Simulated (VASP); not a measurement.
# Ti in VASP: single point with PBE

Aim: the single point of Ti with PBE.

Everything below comes from runs of VASP 6.6.1. Logs are shortened: lines on timing, memory, paths and dates and some standing lists are left out, and cuts for length are marked.

## 1. The cell of the first run

The cell holds a slab with vacuum, 6 atoms: a = 2.940 Å, b = 4.654 Å, c = 21.940 Å, α = 90.00°, β = 90.00°, γ = 90.00°.

## 2. Single point, PBE

The input, INCAR:

```
SYSTEM = Ti
ALGO = Normal
DIPOL = 0.5 0.5 0.500
EDIFF = 1E-7
ENCUT = 520
GGA = PE
IDIPOL = 3
ISIF = 2
ISMEAR = -1
LASPH = .TRUE.
LCHARG = .FALSE.
LDIPOL = .TRUE.
LREAL = .FALSE.
LWAVE = .FALSE.
NBANDS = 45
NELM = 100
PREC = Accurate
SIGMA = 0.1
```

The input, KPOINTS:

```
k-points
0
G
  12 8 1
  0 0 0
```

The input, POSCAR:

```
Ti
1.0
    2.9396968144      0.0000000000      0.0000000000
    0.0000000000      4.6540909819      0.0000000000
    0.0000000000      0.0000000000     21.9403000000
Ti
6
Direct
    0.7500000000      0.7500000000      0.3646253328
    0.2500000000      0.2500000000      0.4033038094
    0.2500000000      0.7500000000      0.4806607617
    0.7500000000      0.2500000000      0.5193392383
    0.7500000000      0.7500000000      0.5966961906
    0.2500000000      0.2500000000      0.6353746672
```

Potentials or basis: VASP PAW PBE potentials, release 64 (Ti_sv).

Command:

```
$ cat potpaw_PBE.64/Ti_sv/POTCAR > POTCAR
$ mpirun -np 1 vasp_std > vasp.out
```

OUTCAR:

```text
SYSTEM = Ti
   EDIFF = 1E-7
   ENCUT = 520
   GGA = PE
   ISIF = 2
   ISMEAR = -1
   LASPH = .TRUE.
   LREAL = .FALSE.
   NELM = 100
   PREC = Accurate

 ion  position               nearest neighbor table
   1  0.750  0.750  0.365-   2 2.88   2 2.88   2 2.88   2 2.88
   2  0.250  0.250  0.403-   3 2.88   3 2.88   1 2.88   1 2.88   1 2.88   1 2.88
   3  0.250  0.750  0.481-   2 2.88   2 2.88   4 2.88   4 2.88   4 2.88   4 2.88
   4  0.750  0.250  0.519-   5 2.88   5 2.88   3 2.88   3 2.88   3 2.88   3 2.88
   5  0.750  0.750  0.597-   4 2.88   4 2.88   6 2.88   6 2.88   6 2.88   6 2.88
   6  0.250  0.250  0.635-   5 2.88   5 2.88   5 2.88   5 2.88

  LATTYP: Found a simple orthorhombic cell.
 ALAT       =     2.9396968144
 B/A-ratio  =     1.5831874087
 C/A-ratio  =     7.4634567390

  Lattice vectors:

 A1 = (   2.9396968144,   0.0000000000,   0.0000000000)
 A2 = (   0.0000000000,   4.6540909819,   0.0000000000)
 A3 = (   0.0000000000,   0.0000000000,  21.9403000000)

Analysis of symmetry for initial positions (statically):
=====================================================================
 Subroutine PRICEL returns:
 Original cell was already a primitive cell.

 Routine SETGRP: Setting up the symmetry group for a
 simple orthorhombic supercell.

 Subroutine GETGRP returns: Found  8 space group operations
 (whereof  2 operations were pure point group operations)
 out of a pool of  8 trial point group operations.

The static configuration has the point symmetry S_2 .
 The point group associated with its full space group is D_2h.

Analysis of symmetry for dynamics (positions and initial velocities):
=====================================================================
 Subroutine PRICEL returns:
 Original cell was already a primitive cell.

 Routine SETGRP: Setting up the symmetry group for a
 simple orthorhombic supercell.

 Subroutine GETGRP returns: Found  8 space group operations
 (whereof  2 operations were pure point group operations)
 out of a pool of  8 trial point group operations.

The dynamic configuration has the point symmetry S_2 .
 The point group associated with its full space group is D_2h.

 Subroutine INISYM returns: Found  8 space group operations
 (whereof  2 operations are pure point group operations),
 and found     1 'primitive' translations

----------------------------------------------------------------------------------------

                                     Primitive cell

  volume of cell :     300.1788

  direct lattice vectors                    reciprocal lattice vectors
     2.939696814  0.000000000  0.000000000     0.340171134  0.000000000  0.000000000
     0.000000000  4.654090982  0.000000000     0.000000000  0.214864730  0.000000000
     0.000000000  0.000000000 21.940300000     0.000000000  0.000000000  0.045578228

  length of vectors
     2.939696814  4.654090982 21.940300000     0.340171134  0.214864730  0.045578228

  position of ions in fractional coordinates (direct lattice)
     0.750000000  0.750000000  0.364625333
     0.250000000  0.250000000  0.403303809
     0.250000000  0.750000000  0.480660762
     0.750000000  0.250000000  0.519339238
     0.750000000  0.750000000  0.596696191
     0.250000000  0.250000000  0.635374667

  ion indices of the primitive-cell ions
   primitive index   ion index
                 1           1
                 2           2
                 3           3
                 4           4
                 5           5
                 6           6

----------------------------------------------------------------------------------------

 KPOINTS: k-points

Automatic generation of k-mesh.
 Grid dimensions read from file:
 generate k-points for:   12    8    1

 Generating k-lattice:

  Cartesian coordinates                     Fractional coordinates (reciprocal lattice)
     0.028347595  0.000000000  0.000000000     0.083333333  0.000000000  0.000000000
     0.000000000  0.026858091  0.000000000     0.000000000  0.125000000  0.000000000
     0.000000000  0.000000000  0.045578228     0.000000000  0.000000000  1.000000000

  Length of vectors
     0.028347595  0.026858091  0.045578228

  Shift w.r.t. Gamma in fractional coordinates (k-lattice)
     0.000000000  0.000000000  0.000000000

 Subroutine IBZKPT returns following result:
 ===========================================

 Found     35 irreducible k-points:

 Following reciprocal coordinates:
            Coordinates               Weight
  0.000000  0.000000  0.000000      1.000000
  0.083333  0.000000  0.000000      2.000000
  0.166667  0.000000  0.000000      2.000000
  0.250000  0.000000  0.000000      2.000000
  0.333333  0.000000  0.000000      2.000000
  0.416667  0.000000  0.000000      2.000000
[... 16 lines left out ...]
  0.083333  0.375000  0.000000      4.000000
  0.166667  0.375000  0.000000      4.000000
 [... further k-points ...]
   k-points           NKPTS =     35   k-points in BZ     NKDIM =     35   number of bands    NBANDS=     45
   number of dos      NEDOS =    301   number of ions     NIONS =      6
   total plane-waves  NPLWV = 145152
   dimension x,y,z NGX =    24 NGY =   36 NGZ =  168
   dimension x,y,z NGXF=    48 NGYF=   72 NGZF=  336
   ions per type =               6
   NGX,Y,Z   is equivalent  to a cutoff of  13.57, 12.86, 12.73 a.u.
   NGXF,Y,Z  is equivalent  to a cutoff of  27.14, 25.72, 25.46 a.u.
 SYSTEM =  Ti
   PREC   = accura    normal or accurate (medium, high low for compatibility)
   ISTART =      0    job   : 0-new  1-cont  2-samecut
   ICHARG =      2    charge: 1-file 2-atom 10-const
   ISPIN  =      1    spin polarized calculation?
   LNONCOLLINEAR =      F non collinear calculations
   LSORBIT =      F    spin-orbit coupling
   LASPH  =      T    aspherical Exc in radial PAW
   ENCUT  =  520.0 eV  38.22 Ry    6.18 a.u.   5.47  8.65 40.79*2*pi/ulx,y,z
   NELM   =    100;   NELMIN=  2; NELMDL= -5     # of ELM steps
   EDIFF  = 0.1E-06   stopping-criterion for ELM
   LREAL  =      F    real-space projection
   EDIFFG = 0.1E-05   stopping-criterion for IOM
   NSW    =      0    number of steps for IOM
   IBRION =     -1    ionic relax: 0-MD 1-quasi-New 2-CG
   NFREE  =      0    steps in history (QN), initial steepest desc. (CG)
   ISIF   =      2    stress and relaxation
   ISYM   =      2    0-nonsym 1-usesym 2-fastsym
   POTIM  = 0.5000    time-step for ionic-motion
   TEBEG  =    0.0;   TEEND  =   0.0 temperature during run
   PSTRESS=    0.0 pullay stress
   NELECT =      72.0000    total number of electrons
   NUPDOWN=      -1.0000    fix difference up-down
   EMIN   =  10.00;   EMAX   =-10.00  energy-range for DOS
   EFERMI =   0.00;   METHOD = LEGACY
   ISMEAR =    -1;   SIGMA  =   0.10  broadening in eV -4-tet -1-fermi 0-gaus
   EFERMI_NEDOS =   21; number of points for ismear=-14 and -15
   IALGO  =     38    algorithm
   IMIX   =      4    mixing-type and parameters
     AMIX     =   0.40;   BMIX     =  1.00
     AMIX_MAG =   1.60;   BMIX_MAG =  1.00
  volume/ion in A,a.u.               =      50.03       337.62
  Fermi-wavevector in a.u.,A,eV,Ry     =   1.017167  1.922167 14.076983  1.034629
  Thomas-Fermi vector in A             =   2.150553
   LORBIT       =      0    0 simple, 1 ext, 2 COOP (PROOUT), +10 PAW based schemes
   GGA     = PE    functional components
   LHFCALC =     F    Hartree Fock is set to
   AEXX    =    0.0000 exact exchange contribution
   IVDW    =     0    specifies the selected vdW correction
   LEPSILON=     F    determine dielectric tensor
   LRPA    =     F    only Hartree local field effects (RPA)
 non-spin polarized calculation
  energy-cutoff  :      520.00
  volume of cell :      300.18
 maximum number of plane-waves:      8130
 NGX is ok and might be reduce to    24

 dipolmoment           0.000000      0.000000      0.000000 electrons x Angstroem

 number of electron      72.0000017 magnetization

 dipolmoment           0.000000      0.000000     -0.000000 electrons x Angstroem

 Free energy of the ion-electron system (eV)
  ---------------------------------------------------
  ext. energy  EPLUGINS =         0.00000000
  ---------------------------------------------------
  free energy    TOTEN  =       -43.70523543 eV

  energy without entropy =      -43.34972078  energy(sigma->0) =      -43.52747811

 E-fermi :   0.5385     XC(G=0):  -4.9770

 val. band max:        0.5324572507   @ k =   0.3333   0.2500   0.0000
 cond. band min:       0.5421102945   @ k =   0.1667   0.3750   0.0000
 fundamental gap:      0.0096530439
 Fermi energy:         0.5384819268

 k-point     1 :       0.0000    0.0000    0.0000
  band No.  band energies     occupation
      1     -56.4897      2.00000
      2     -56.4875      2.00000
      3     -56.3288      2.00000
      4     -56.2327      2.00000
      5     -56.2272      2.00000
      6     -56.2183      2.00000
[... 37 lines left out ...]
     44       1.5933      0.00005
     45       1.6374      0.00003

 k-point     2 :       0.0833    0.0000    0.0000
  band No.  band energies     occupation
      1     -56.4866      2.00000
      2     -56.4846      2.00000
      3     -56.3252      2.00000
      4     -56.2317      2.00000
      5     -56.2256      2.00000
      6     -56.2165      2.00000
[... 37 lines left out ...]
     44       1.6384      0.00003
     45       1.6745      0.00002

 k-point     3 :       0.1667    0.0000    0.0000
  band No.  band energies     occupation
      1     -56.4782      2.00000
      2     -56.4766      2.00000
      3     -56.3150      2.00000
      4     -56.2301      2.00000
      5     -56.2204      2.00000
      6     -56.2116      2.00000
[... 997 lines left out ...]
     44       1.6013      0.00005
     45       1.6232      0.00004

 k-point    24 :       0.1667    0.3750    0.0000
  band No.  band energies     occupation
      1     -56.4720      2.00000
      2     -56.4715      2.00000
      3     -56.2879      2.00000
      4     -56.2523      2.00000
      5     -56.2276      2.00000
      6     -56.2212      2.00000
[... 37 lines left out ...]
     44       1.3803      0.00044
     45       1.6992      0.00002

 [... further k-points ...]

------------------------ aborting loop because EDIFF is reached ----------------------------------------

 vacuum level on the upper side and lower side of the slab       (xc-potential included)        -0.126        -0.126

  FORCE on cell =-STRESS in cart. coord.  units (eV):
  Direction    XX          YY          ZZ          XY          YZ          ZX
  --------------------------------------------------------------------------------------
  -------------------------------------------------------------------------------------
  Total       -3.7741457     -3.6714944     -2.9782722     -0.0000000      0.0000000      0.0000000
  in kB      -20.1441651    -19.5962731    -15.8962615     -0.0000000      0.0000000      0.0000000
  external PRESSURE =     -18.5455666 kB  Pullay stress =       0.0000000 kB

 VOLUME and BASIS-vectors are now :
 -----------------------------------------------------------------------------
  energy-cutoff  :      520.00
  volume of cell :      300.18
      direct lattice vectors                 reciprocal lattice vectors
     2.939696814  0.000000000  0.000000000     0.340171134  0.000000000  0.000000000
     0.000000000  4.654090982  0.000000000     0.000000000  0.214864730  0.000000000
     0.000000000  0.000000000 21.940300000     0.000000000  0.000000000  0.045578228

 POSITION                                       TOTAL-FORCE (eV/Angst)
 -----------------------------------------------------------------------------------
      2.20477      3.49057      7.99999         0.000000      0.000000      0.357298
      0.73492      1.16352      8.84861         0.000000     -0.000000      0.236721
      0.73492      3.49057     10.54584         0.000000      0.000000     -0.214314
      2.20477      1.16352     11.39446         0.000000      0.000000      0.214314
      2.20477      3.49057     13.09169         0.000000      0.000000     -0.236721
      0.73492      1.16352     13.94031         0.000000      0.000000     -0.357298
 -----------------------------------------------------------------------------------
    total drift:                                0.000000      0.000000     -0.000000

  FREE ENERGIE OF THE ION-ELECTRON SYSTEM (eV)
  ---------------------------------------------------
  free  energy   TOTEN  =       -43.7052354293 eV

  energy  without entropy=      -43.3497207820  energy(sigma->0) =      -43.52747811

 vacuum level on the upper side and lower side of the slab         4.236         4.236
```

Run time: 28 min. Hardware: 1 thread of Intel Xeon 8481C, shared host; peak memory 0.56 GiB.

What came out:

| Property | Result |
| --- | --- |
| Free energy | -43.7052 eV |
| Largest force | 0.357 eV/Å |
| Band gap on the k mesh | zero (bands 36 and 37 overlap by 0.33 eV) |

Forces on the atoms (eV/Å):
```
Ti   0.000  0.000  0.357
Ti   0.000  0.000  0.237
Ti   0.000  0.000 -0.214
Ti   0.000  0.000  0.214
Ti   0.000  0.000 -0.237
Ti   0.000  0.000 -0.357
```
